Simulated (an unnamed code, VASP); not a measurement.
# CsH3: VASP beside the unnamed code

```
CELL_PARAMETERS angstrom
5.04257 0.04074 0.17982
-0.11530 7.61021 0.04660
-0.49444 -1.39648 8.64081
ATOMIC_POSITIONS crystal
Cs 0.73558 0.28796 0.77569
Cs 0.23442 0.21547 0.26657
H 0.52816 0.87833 0.94678
H 0.57527 0.53738 0.50276
H 0.44286 0.95783 0.93686
H 0.50359 0.62378 0.52987
H 0.23933 0.25144 0.93762
H 0.74078 0.24780 0.43720
```

Change from the starting cell: the structure that the rattled cell fell into.

Alike in both runs: functional PBE; k mesh 4 × 2 × 2; occupations gaussian, width 0.1 eV; no spin polarisation.

The unnamed code relaxed the structure, and its values are those at the end. VASP's run is a single point on that final structure, the one shown.

|  | VASP | unnamed code |
| --- | --- | --- |
| version | VASP 6.6.1 | unnamed code |
| potentials or method | VASP PAW PBE potentials, release 64 (Cs_sv, H) | scalar-relativistic, plane waves, PAW |
| plane-wave cutoff (eV) | 520 | 420 |
| valence electrons in the cell | 24 | 24 |

```csv
,VASP,unnamed code,unnamed code less VASP
gap on the k mesh at the Fermi level (eV),2.43,2.44,+0.001
least direct gap on the mesh (eV),2.54,2.54,+0.001
pressure (GPa),-0.1,0.0,+0.03
rms of the force components (eV/Å),0.009,0.013,+0.0031
```

Neither program's run includes spin-orbit coupling.

How long it took:

- unnamed code: 68 s of wall time on 1 thread of an Arm Neoverse V2, started by `dft run input.yaml --threads 1 --pin off --max-ram 2048MiB --backend cpu --events-out ev --progress --plain --runs-dir out`.

Each time is that of a single run on a host shared with other jobs, which can slow it. The unnamed code's time covers its whole relaxation, of 13 steps. The unnamed code was a development build.
